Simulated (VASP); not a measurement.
**LiTc12 (a cell with a defect): relaxation of the atoms with PBE+D3(BJ)**

System: LiTc12 (a cell with a defect).

```
Tc Li
1.0
     5.48000    0.00000    0.00000
    -4.11000    7.11873    0.00000
     0.00000    0.00000    4.39496
Tc Li
12 1
Direct
  0.00000 0.00000 0.00000
  0.16667 0.22222 0.50000
  0.00000 0.33333 0.00000
  0.16667 0.55556 0.50000
  0.00000 0.66667 0.00000
  0.16667 0.88889 0.50000
  0.50000 0.00000 0.00000
  0.66667 0.22222 0.50000
  0.50000 0.33333 0.00000
  0.66667 0.55556 0.50000
  0.50000 0.66667 0.00000
  0.66667 0.88889 0.50000
  0.82687 0.43854 0.74429
```

* Program: VASP 6.6.1
* Task: relaxation of the atoms
* Functional: PBE
* Dispersion: D3(BJ)
* Potentials or basis: VASP PAW PBE potentials, release 64 (Tc_pv, Li_sv)
* Cutoff: 520 eV
* k mesh: 4 × 3 × 4
* Occupations: gaussian, width 0.05 eV
* Spin: no spin polarisation
* Dipole correction: no
* Further INCAR settings: ALGO = Normal; EDIFF = 1e-06; IBRION = 2; EDIFFG = -0.03; NSW = 80

```json
{
 "Energy gained by relaxing": "178.1 meV/atom",
 "Ionic steps": "12",
 "Largest force after relaxing": "0.024 eV/Å",
 "Band gap on the k mesh": "zero (an odd number of electrons rules out a gap without spin polarisation)",
 "Dispersion energy per atom": "-0.647 eV"
}
```

Forces in eV/Å, atoms in the order of the input:
```
Tc   0.003 -0.002 -0.003
Tc  -0.009  0.008 -0.001
Tc  -0.015  0.006 -0.003
Tc   0.009  0.003  0.003
Tc   0.004 -0.004  0.003
Tc   0.011  0.000 -0.002
Tc  -0.009  0.003  0.008
Tc  -0.004  0.006  0.010
Tc   0.011 -0.004 -0.021
Tc   0.001 -0.012 -0.007
Tc   0.006 -0.019  0.005
Tc  -0.011 -0.001 -0.006
Li   0.002  0.017  0.014
```

Step by step:
| step | energy change (eV) | largest force (eV/Å) | pressure (GPa) |
| --- | --- | --- | --- |
| 1 | 0.0000 | 4.8805 | 10.62 |
| 2 | -2.0782 | 1.2244 | 13.34 |
| 3 | -2.1238 | 0.9064 | 11.97 |
| 4 | -2.2762 | 0.4064 | 12.57 |
| 5 | -2.2782 | 0.5471 | 12.72 |
| 6 | -2.3051 | 0.1837 | 12.50 |
| 7 | -2.3069 | 0.2248 | 12.45 |
| 8 | -2.3135 | 0.0873 | 12.35 |
| 9 | -2.3138 | 0.0854 | 12.33 |
| 10 | -2.3149 | 0.0392 | 12.39 |
| 11 | -2.3150 | 0.0618 | 12.41 |
| 12 | -2.3153 | 0.0239 | 12.39 |

Final structure:
```
Tc Li
1.0
     5.48000    0.00000    0.00000
    -4.11000    7.11873    0.00000
     0.00000    0.00000    4.39496
Tc Li
12 1
Cartesian
  1.3543 7.0918 0.0529
  -0.0016 1.5781 2.2462
  -1.2708 2.3098 0.1564
  -1.2730 4.0270 2.0510
  -2.7329 4.8941 0.0926
  -2.7652 6.3053 2.2010
  2.7637 0.0163 4.3857
  2.7321 1.4222 2.0935
  1.2683 2.2969 0.1483
  1.2703 4.0169 2.0385
  0.0015 4.7473 4.3441
  0.0165 6.3495 2.1441
  2.7357 3.1519 3.2917
```

Levels at points of the mesh, in eV from the Fermi level:
| k point | band 76 | band 77 | band 78 | band 79 | band 80 | band 81 | band 82 | band 83 |
| --- | --- | --- | --- | --- | --- | --- | --- | --- |
| (0.00, 0.00, 0.00) | -0.73 | -0.68 | -0.63 | -0.42 | -0.13 | -0.05 | 1.12 | 1.15 |
| (0.50, 0.00, 0.00) | -0.55 | -0.47 | -0.42 | -0.33 | -0.01 | 0.01 | 0.25 | 0.32 |
| (0.00, 0.00, 0.50) | -0.20 | -0.07 | 0.11 | 0.12 | 0.18 | 0.27 | 0.53 | 0.66 |
| (0.50, 0.00, 0.50) | -0.73 | -0.63 | -0.43 | -0.41 | -0.20 | -0.07 | 0.01 | 0.14 |

Wall time 31 min on 4 MPI ranks on Intel(R) Xeon(R) Platinum 8488C (Sapphire Rapids), with other jobs on the host, peak memory 0.5 GiB a rank.

Caveat: the cutoff is under 1.25 times the usual one of these potentials, so pressure, stress and relaxed cells hold a basis-set (Pulay) error.
